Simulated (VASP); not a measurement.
A run of VASP 6.6.1 is set up as follows.

Contents of INCAR:

```
SYSTEM = Pb
PREC = Accurate ; ENCUT = 500
EDIFF = 1E-7 ; ISMEAR = 1
SIGMA = 0.15 ; LREAL = .False.
LASPH = .True. ; NELM = 120
ALGO = Normal ; ISIF = 3
LWAVE = .False. ; LCHARG = .False.
GGA = PS ; IBRION = 2
NSW = 100 ; EDIFFG = -0.03
PSTRESS = 40.0 ; GGA_COMPAT = .False.
NELMIN = 4
```

Contents of KPOINTS:

```
regular mesh
0
Gamma
  12 12 12
  0 0 0
```

Contents of POSCAR:

```
Pb
1.0
   -1.9796600000      1.9796600000      1.9796600000
    1.9796600000     -1.9796600000      1.9796600000
    1.9796600000      1.9796600000     -1.9796600000
Pb
1
Direct
    0.0000000000      0.0000000000      0.0000000000
```

Potentials or basis: VASP PAW PBE potentials, release 64 (Pb_d).

Run with:

```sh
$ cat potpaw_PBE.64/Pb_d/POTCAR > POTCAR
$ mpirun -np 1 vasp_std > vasp.out
```

Q: Estimate the band gap on the k mesh.

A: Zero (bands 7 and 8 overlap by 10.76 eV).

Q: What does it give for the relaxed volume?

A: 27.81 Å³/atom.

Q: Estimate the space group after relaxing (to 0.1 Å).

A: Im-3m (No. 229).

Q: Estimate the relaxed cell.

A: a = 3.306 Å, b = 3.306 Å, c = 3.306 Å, α = 109.47°, β = 109.47°, γ = 109.47°.

Final structure:
```cif
data_structure
_symmetry_space_group_name_H-M 'P 1'
_symmetry_Int_Tables_number 1
_cell_length_a 3.3056
_cell_length_b 3.3056
_cell_length_c 3.3056
_cell_angle_alpha 109.471
_cell_angle_beta 109.471
_cell_angle_gamma 109.471
_cell_volume 27.81
loop_
_atom_site_label
_atom_site_type_symbol
_atom_site_fract_x
_atom_site_fract_y
_atom_site_fract_z
_atom_site_occupancy
Pb1 Pb 0.00000 0.00000 0.00000 1
```

Caveat: the cell is relaxed towards a set pressure, so the run minimises the enthalpy, not the energy; the PAW data sets were made with another functional, which shifts forces and pressure a little; spin-orbit coupling is left out, which moves the levels of the heavy elements.

The PBEsol cell relaxation behind this needed 64 s (wall time) on one MPI rank of Intel Xeon 8481C. The host was shared, so the time is rough.
